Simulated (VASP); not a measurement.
A run of VASP 6.6.1:

Contents of INCAR:

```
PREC = Accurate
ENCUT = 500
EDIFF = 1E-6
ISMEAR = -1
SIGMA = 0.1
LREAL = F
LASPH = T
NELM = 120
ALGO = Normal
ISIF = 2
LWAVE = F
LCHARG = T
GGA = CA
LELF = T
LVHAR = T
NBANDS = 10
GGA_COMPAT = F
```

File KPOINTS:

```
Automatic mesh
0
Gamma
  15 15 15
```

File POSCAR:

```
Br
1.0
    0.0000000000      2.0202574938      2.0202574938
    2.0202574938      0.0000000000      2.0202574938
    2.0202574938      2.0202574938      0.0000000000
Br
1
Direct
    0.0000000000      0.0000000000      0.0000000000
```

Potentials or basis: VASP PAW LDA potentials, release 64 (Br).

The run is started by

```console
$ cat potpaw_LDA.64/Br/POTCAR > POTCAR
$ mpirun -np 1 vasp_std > vasp.out
```

Hardware: 1 thread of Intel Xeon 8481C, with other jobs on the host.

Task: Estimate the wall time of this run.

Result: It took 11 s on 1 thread of Intel Xeon 8481C, with other jobs on the host, peak memory 0.14 GiB. Counts: scf iterations 9, k points 120.
